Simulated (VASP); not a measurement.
# CsI in VASP: notebook

The runs below take CsI through single point, relaxation of the atoms, with PBEsol.

All numbers are computed with VASP 6.6.1; they aren't measurements. Logs are shortened: lines on timing, memory, paths and dates and some standing lists are left out, and cuts for length are marked.

## 1. The cell of the first run

It takes space group R3m (No. 160, trigonal). Conventional cell: a = 6.368 Å, b = 6.368 Å, c = 7.800 Å, α = 90.00°, β = 90.00°, γ = 120.00°. Within 5.1 Å of Cs (site symmetry 3m) lie 8 I at 3.88 to 3.92 Å and 6 Cs at 4.50 Å. I (site symmetry 3m) has 8 Cs at 3.88 to 3.92 Å and 6 I at 4.50 Å within 5.1 Å.

## 2. Single point, PBEsol (-0.01, -0.01] A)

File INCAR:

```
PREC = Accurate ; ENCUT = 500
EDIFF = 1E-6 ; ISMEAR = 0
SIGMA = 0.01 ; LREAL = F
LASPH = T ; NELM = 120
ALGO = Normal ; ISIF = 2
LWAVE = F ; LCHARG = F
GGA = PS ; NBANDS = 15
GGA_COMPAT = F
```

File KPOINTS:

```
Automatic mesh
0
Gamma
  6 6 6
```

File POSCAR:

```
CsI
1.0
    4.5031916819      0.0000000000      0.0000000000
    0.0000000000      4.5031916819      0.0000000000
    0.0000000000      0.0000000000      4.5031916819
Cs I
1 1
Direct
   -0.0022206472     -0.0022206472     -0.0022206472
    0.5000000000      0.5000000000      0.5000000000
```

Potentials or basis: VASP PAW PBE potentials, release 64 (Cs_sv, I).

Launch:

```bash
$ cat potpaw_PBE.64/Cs_sv/POTCAR potpaw_PBE.64/I/POTCAR > POTCAR
$ mpirun -np 1 vasp_std > vasp.out
```

OUTCAR:

```text
PREC = Accurate
   ENCUT = 500
   EDIFF = 1E-6
   ISMEAR = 0
   LREAL = F
   LASPH = T
   NELM = 120
   ISIF = 2
   GGA = PS

 ion  position               nearest neighbor table
   1  0.998  0.998  0.998-
   2  0.500  0.500  0.500-

  LATTYP: Found a simple cubic cell.
 ALAT       =     4.5031916819

  Lattice vectors:

 A1 = (   4.5031916819,   0.0000000000,   0.0000000000)
 A2 = (   0.0000000000,   4.5031916819,   0.0000000000)
 A3 = (   0.0000000000,   0.0000000000,   4.5031916819)

Analysis of symmetry for initial positions (statically):
=====================================================================
 Subroutine PRICEL returns:
 Original cell was already a primitive cell.

 Routine SETGRP: Setting up the symmetry group for a
 simple cubic supercell.

 Subroutine GETGRP returns: Found  6 space group operations
 (whereof  6 operations were pure point group operations)
 out of a pool of 48 trial point group operations.

The static configuration has the point symmetry C_3v.

Analysis of symmetry for dynamics (positions and initial velocities):
=====================================================================
 Subroutine PRICEL returns:
 Original cell was already a primitive cell.

 Routine SETGRP: Setting up the symmetry group for a
 simple cubic supercell.

 Subroutine GETGRP returns: Found  6 space group operations
 (whereof  6 operations were pure point group operations)
 out of a pool of 48 trial point group operations.

The dynamic configuration has the point symmetry C_3v.

 Subroutine INISYM returns: Found  6 space group operations
 (whereof  6 operations are pure point group operations),
 and found     1 'primitive' translations

----------------------------------------------------------------------------------------

                                     Primitive cell

  volume of cell :      91.3190

  direct lattice vectors                    reciprocal lattice vectors
     4.503191682  0.000000000  0.000000000     0.222064720  0.000000000  0.000000000
     0.000000000  4.503191682  0.000000000     0.000000000  0.222064720  0.000000000
     0.000000000  0.000000000  4.503191682     0.000000000  0.000000000  0.222064720

  length of vectors
     4.503191682  4.503191682  4.503191682     0.222064720  0.222064720  0.222064720

  position of ions in fractional coordinates (direct lattice)
     0.997779353  0.997779353  0.997779353
[... 81 lines left out ...]
   NSW    =      0    number of steps for IOM
   IBRION =     -1    ionic relax: 0-MD 1-quasi-New 2-CG
   NFREE  =      0    steps in history (QN), initial steepest desc. (CG)
   ISIF   =      2    stress and relaxation
   ISYM   =      2    0-nonsym 1-usesym 2-fastsym
   POTIM  = 0.5000    time-step for ionic-motion
   TEBEG  =    0.0;   TEEND  =   0.0 temperature during run
   PSTRESS=    0.0 pullay stress
   NELECT =      16.0000    total number of electrons
   NUPDOWN=      -1.0000    fix difference up-down
   EMIN   =  10.00;   EMAX   =-10.00  energy-range for DOS
   EFERMI =   0.00;   METHOD = LEGACY
   ISMEAR =     0;   SIGMA  =   0.01  broadening in eV -4-tet -1-fermi 0-gaus
   EFERMI_NEDOS =   21; number of points for ismear=-14 and -15
   IALGO  =     38    algorithm
   IMIX   =      4    mixing-type and parameters
     AMIX     =   0.40;   BMIX     =  1.00
     AMIX_MAG =   1.60;   BMIX_MAG =  1.00
  volume/ion in A,a.u.               =      45.66       308.13
  Fermi-wavevector in a.u.,A,eV,Ry     =   0.916068  1.731118 11.417746  0.839181
  Thomas-Fermi vector in A             =   2.040881
   LORBIT       =      0    0 simple, 1 ext, 2 COOP (PROOUT), +10 PAW based schemes
   GGA     = PS    functional components
   LHFCALC =     F    Hartree Fock is set to
   AEXX    =    0.0000 exact exchange contribution
   IVDW    =     0    specifies the selected vdW correction
   LEPSILON=     F    determine dielectric tensor
   LRPA    =     F    only Hartree local field effects (RPA)
 non-spin polarized calculation
 Gauss-broadening in eV      SIGMA  =   0.01
  energy-cutoff  :      500.00
  volume of cell :       91.32
 maximum number of plane-waves:      2360
 NGX is ok and might be reduce to    36
   NGX = 17   NGY = 17   NGZ = 17

 number of electron      16.0000000 magnetization

 Free energy of the ion-electron system (eV)
  ---------------------------------------------------
  ext. energy  EPLUGINS =         0.00000000
  ---------------------------------------------------
  free energy    TOTEN  =        -5.77434066 eV

  energy without entropy =       -5.77434066  energy(sigma->0) =       -5.77434066

 E-fermi :   1.0115     XC(G=0):  -8.1371

 val. band max:        0.9532536532   @ k =   0.5000   0.5000   0.0000
 cond. band min:       4.7935337714   @ k =   0.0000   0.0000   0.0000
 fundamental gap:      3.8402801182
 Fermi energy:         1.0115129140

 k-point     1 :       0.0000    0.0000    0.0000
  band No.  band energies     occupation
      1     -19.3584      2.00000
      2      -9.8087      2.00000
      3      -6.0358      2.00000
      4      -6.0358      2.00000
      5      -6.0358      2.00000
      6       0.8708      2.00000
      7       0.8708      2.00000
      8       0.8709      2.00000
      9       4.7935      0.00000
     10       4.9599      0.00000
     11       4.9599      0.00000
     12       8.7843      0.00000
     13       8.7845      0.00000
     14       8.7845      0.00000
[... 401 lines left out ...]
      2      -9.6413      2.00000
      3      -6.3806      2.00000
      4      -6.3209      2.00000
      5      -6.0376      2.00000
      6      -0.1965      2.00000
      7       0.0291      2.00000
      8       0.5548      2.00000
      9       5.8751      0.00000
     10       6.5452      0.00000
     11       7.1690      0.00000
     12       7.6696      0.00000
     13       9.0053      0.00000
     14       9.8111      0.00000
     15      10.6850      0.00000

 [... further k-points ...]
[... 5 lines left out ...]
  --------------------------------------------------------------------------------------
  -------------------------------------------------------------------------------------
  Total        0.0523679      0.0523679      0.0523679      0.0005204      0.0005204      0.0005204
  in kB        0.9187865      0.9187865      0.9187865      0.0091296      0.0091296      0.0091296
  external PRESSURE =       0.9187865 kB  Pullay stress =       0.0000000 kB

 VOLUME and BASIS-vectors are now :
 -----------------------------------------------------------------------------
  energy-cutoff  :      500.00
  volume of cell :       91.32
      direct lattice vectors                 reciprocal lattice vectors
     4.503191682  0.000000000  0.000000000     0.222064720  0.000000000  0.000000000
     0.000000000  4.503191682  0.000000000     0.000000000  0.222064720  0.000000000
     0.000000000  0.000000000  4.503191682     0.000000000  0.000000000  0.222064720

 POSITION                                       TOTAL-FORCE (eV/Angst)
 -----------------------------------------------------------------------------------
      4.49319      4.49319      4.49319         0.008393      0.008393      0.008393
      2.25160      2.25160      2.25160        -0.008393     -0.008393     -0.008393
 -----------------------------------------------------------------------------------
    total drift:                               -0.000058     -0.000058     -0.000058

  FREE ENERGIE OF THE ION-ELECTRON SYSTEM (eV)
  ---------------------------------------------------
  free  energy   TOTEN  =        -5.7743406640 eV

  energy  without entropy=       -5.7743406640  energy(sigma->0) =       -5.77434066
```

Wall time 31 s (1 thread of Intel Xeon Platinum 8259CL at 2.50GHz (Skylake/Cascade Lake), shared host); peak memory 0.22 GiB.

Results:

| Property | Result |
| --- | --- |
| Free energy | -5.7743 eV |
| Pressure | 0.1 GPa |
| Largest force | 0.015 eV/Å |
| Band gap on the k mesh | 3.84 eV (least direct gap 3.92 eV) |

Forces on the atoms (eV/Å):
```
Cs   0.008  0.008  0.008
I   -0.008 -0.008 -0.008
```

Caveat: the cell differs from its parent crystal (-0.01, -0.01] A); the PAW data sets were made with another functional, which shifts forces and pressure a little; spin-orbit coupling is left out, which moves the levels of the heavy elements. A k mesh can miss the band edges.

## 3. Single point, PBEsol (z stretched by -0.5 %, x and y held)

File INCAR:

```
SYSTEM = CsI
ALGO = Normal
EDIFF = 1E-6
ENCUT = 500
GGA = PS
GGA_COMPAT = .False.
ISIF = 2
ISMEAR = 0
LASPH = .True.
LCHARG = .False.
LREAL = .False.
LWAVE = .False.
NBANDS = 15
NELM = 120
PREC = Accurate
SIGMA = 0.01
```

File KPOINTS:

```
k-points
0
Gamma
  6 6 6
  0 0 0
```

File POSCAR:

```
CsI
1.0
    4.5031916819      0.0000000000      0.0000000000
    0.0000000000      4.5031916819      0.0000000000
    0.0000000000      0.0000000000      4.4806757235
Cs I
1 1
Direct
    0.0000000000      0.0000000000      0.0000000000
    0.5000000000      0.5000000000      0.5000000000
```

Potentials or basis: VASP PAW PBE potentials, release 64 (Cs_sv, I).

Launch:

```bash
$ cat potpaw_PBE.64/Cs_sv/POTCAR potpaw_PBE.64/I/POTCAR > POTCAR
$ mpirun -np 1 vasp_std > vasp.out
```

Wall time 32 s (1 thread of Intel Xeon Platinum 8259CL at 2.50GHz (Skylake/Cascade Lake), shared host); peak memory 0.23 GiB.

It converged, with:

* Free energy: -5.7740 eV
* Pressure: 0.2 GPa
* Band gap on the k mesh: 3.84 eV (least direct gap 3.92 eV)

Stress tensor (GPa, compression positive):
```
0.13 0.00 0.00
0.00 0.13 0.00
0.00 0.00 0.22
```

Levels at points of the mesh, in eV from the valence-band top:
```csv
k point,band 4,band 5,band 6,band 7,band 8,band 9,band 10,band 11,band 12,band 13
"(0.00, 0.00, 0.00)",-7.00,-6.99,-0.10,-0.10,-0.08,3.84,3.97,3.99,7.80,7.84
"(0.50, 0.00, 0.00)",-6.92,-6.92,-1.73,-0.31,-0.27,5.07,6.52,6.66,6.83,8.01
"(0.50, 0.50, 0.00)",-7.43,-6.87,-0.92,-0.92,0.00,4.09,4.84,6.06,6.06,9.71
"(0.00, 0.00, 0.50)",-6.92,-6.92,-1.74,-0.30,-0.30,5.08,6.53,6.65,6.86,7.98
"(0.50, 0.00, 0.50)",-7.43,-6.87,-0.93,-0.92,-0.02,4.10,4.80,6.01,6.02,9.77
"(0.50, 0.50, 0.50)",-7.29,-7.29,-1.48,-1.47,-1.47,7.18,7.18,7.21,8.01,8.01
```

Caveat: the cell differs from its parent crystal (z stretched by -0.5 %, x and y held); the PAW data sets were made with another functional, which shifts forces and pressure a little; spin-orbit coupling is left out, which moves the levels of the heavy elements. A k mesh can miss the band edges.

## 4. Single point, PBEsol (z stretched by +0.5 %, x and y held)

File INCAR:

```
PREC     = Accurate       # precision mode
ENCUT    = 500            # plane-wave cutoff, eV
EDIFF    = 1E-6           # SCF threshold, eV
ISMEAR   = 0              # smearing method
SIGMA    = 0.01           # smearing width, eV
LREAL    = False          # projectors in reciprocal space
LASPH    = True           # aspherical terms in the spheres
NELM     = 120            # most SCF steps
ALGO     = Normal         # electronic algorithm
ISIF     = 2              # what is computed and relaxed
LWAVE    = False          # write WAVECAR
LCHARG   = False          # write CHGCAR
GGA      = PS             # functional
NBANDS   = 15             # bands
GGA_COMPAT= False
```

File KPOINTS:

```
Automatic mesh
0
Gamma
  6 6 6
```

POSCAR: that of step 3 with these lines changed.

```diff
@@ -4,3 +4,3 @@
     0.0000000000      4.5031916819      0.0000000000
-    0.0000000000      0.0000000000      4.4806757235
+    0.0000000000      0.0000000000      4.5257076403
 Cs I
```

Launch:

```bash
$ cat potpaw_PBE.64/Cs_sv/POTCAR potpaw_PBE.64/I/POTCAR > POTCAR
$ mpirun -np 1 vasp_std > vasp.out
```

It took 39 s on 1 thread of Intel Xeon Platinum 8259CL at 2.50GHz (Skylake/Cascade Lake), shared host; peak memory 0.23 GiB.

It converged, with:

- Free energy: -5.7745 eV
- Pressure: 0.0 GPa
- Band gap on the k mesh: 3.81 eV (least direct gap 3.90 eV)

Stress tensor (GPa, compression positive):
```
 0.05  0.00  0.00
 0.00  0.05  0.00
 0.00  0.00 -0.04
```

Levels at points of the mesh, in eV from the valence-band top:
| k point | band 6 | band 7 | band 8 | band 9 | band 10 | band 11 |
| --- | --- | --- | --- | --- | --- | --- |
| (0.00, 0.00, 0.00) | -0.11 | -0.08 | -0.08 | 3.81 | 4.00 | 4.01 |
| (0.50, 0.00, 0.00) | -1.70 | -0.30 | -0.27 | 5.09 | 6.49 | 6.67 |
| (0.50, 0.50, 0.00) | -0.91 | -0.91 | -0.02 | 4.11 | 4.79 | 6.01 |
| (0.00, 0.00, 0.50) | -1.70 | -0.27 | -0.27 | 5.08 | 6.48 | 6.68 |
| (0.50, 0.00, 0.50) | -0.91 | -0.90 | 0.00 | 4.11 | 4.83 | 6.04 |
| (0.50, 0.50, 0.50) | -1.44 | -1.44 | -1.44 | 7.15 | 7.18 | 7.18 |

Caveat: the cell differs from its parent crystal (z stretched by +0.5 %, x and y held); the PAW data sets were made with another functional, which shifts forces and pressure a little; spin-orbit coupling is left out, which moves the levels of the heavy elements. A k mesh can miss the band edges.

[end of part 1 of 2]
